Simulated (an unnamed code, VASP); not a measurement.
## BaTiO3: VASP beside the unnamed code

```
Ba Ti O
1.0
     4.07825    0.00000    0.00000
     0.00000    4.07825    0.00000
     0.00000    0.00000    4.09680
Ba Ti O
1 1 3
Direct
  0.00000 0.00000 0.00000
  0.50000 0.50000 0.48200
  0.50000 0.50000 0.01600
  0.50000 0.00000 0.51500
  0.00000 0.50000 0.51500
```

Change from the starting cell: volume scaled by 1.06, PAW files.

Alike in both runs: task electric field gradients; functional PBE; k mesh 7 × 7 × 7; occupations fermi-dirac, width 0.08 eV; no spin polarisation.

```csv
,VASP,unnamed code
version,VASP 6.6.1,unnamed code
potentials or method,"VASP PAW PBE potentials, release 64 (Ba_sv, Ti_sv, O_h)","PAW with the unnamed code's default frozen-core files, scalar-relativistic"
plane-wave cutoff (eV),1000,420
valence electrons in the cell,40,40
```

```csv
,VASP,unnamed code,unnamed code less VASP
rms of the force components (eV/Å),0.209,0.217,+0.0084
size of Vzz on the site where it differs most (V/Å²),21.3,22.1,+0.83
```

Atom by atom the forces differ by 0.012 eV/Å (rms over components). With one functional, cell and mesh, what is left measures potentials, basis and numerics.

Spin-orbit coupling is off throughout.

Time and hardware:

|  | VASP | unnamed code |
| --- | --- | --- |
| wall time | not given | 3.8 s |
| run on | 1 core | 2 threads |
| processor | Intel Xeon Platinum 8259CL (Skylake/Cascade Lake) | Intel Xeon 6975P-C (Granite Rapids) |
| launch command | `mpirun -np 1 vasp_std > vasp.out` | `dft run input.yaml --threads 2 --pin off --max-ram 6144MiB --backend cpu --events-out ev --progress --plain --runs-dir out` |

Each time is that of a single run on a shared host, so it is rough. A run may also have computed things that aren't shown. The unnamed code was a development build. These times show the scale of the cost.
